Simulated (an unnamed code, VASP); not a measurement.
## Two plane-wave programs on TaS2

```xyz
3
Lattice="3.2376 0.0000 0.0000 -1.6188 2.8039 0.0000 0.0000 0.0000 24.5200" Properties=species:S:1:pos:R:3 pbc="T T T"
S     1.6188    0.9346    7.3853
S     1.6188    0.9346   10.5351
Ta    0.0000    1.8692    8.9651
```

Alike in both runs: task single point; functional PBEsol; dispersion D4; k mesh 12 × 12 × 1; occupations gaussian, width 0.04 eV; no spin polarisation.

|  | VASP | unnamed code |
| --- | --- | --- |
| version | VASP 6.6.1 | unnamed code |
| potentials or method | VASP PAW PBE potentials, release 64 (S, Ta_pv), cutoff 400 eV | scalar-relativistic, plane waves, PAW |
| valence electrons in the cell | 23 | 25 |

The unnamed code gave:

```
gap on the k mesh at the Fermi level (eV) : none
rms of the force components (eV/Å)        : 0.051
```

Estimate VASP's values.

gap on the k mesh at the Fermi level (eV): none; rms of the force components (eV/Å): 0.052.

VASP's potentials were made for PBE, not for PBEsol, and the unnamed code warns of the same on its side. A gap of «none» marks a metal or a gap that the smearing closes. VASP's potentials hold 23 valence electrons a cell and the unnamed code's 25, so a difference there can come from the potentials and not from the codes. The unnamed code's warnings: xc potential rough in thin density.

Neither program's run includes spin-orbit coupling.

How long it took:

|  | VASP | unnamed code |
| --- | --- | --- |
| wall time | not given | 3.6 s |
| run on | 1 core | 2 threads |
| processor | Intel Xeon 8259CL | Intel Xeon 6975P-C (Granite Rapids) |
| launch command | `mpirun -np 1 vasp_std > vasp.out` | `dft run input.yaml --threads 2 --pin off --max-ram 5120MiB --backend cpu --events-out ev --progress --plain --runs-dir out` |

Each run was timed once on a host shared with other jobs, which can slow it. A time includes anything else that the run computed. The unnamed code was a development build.
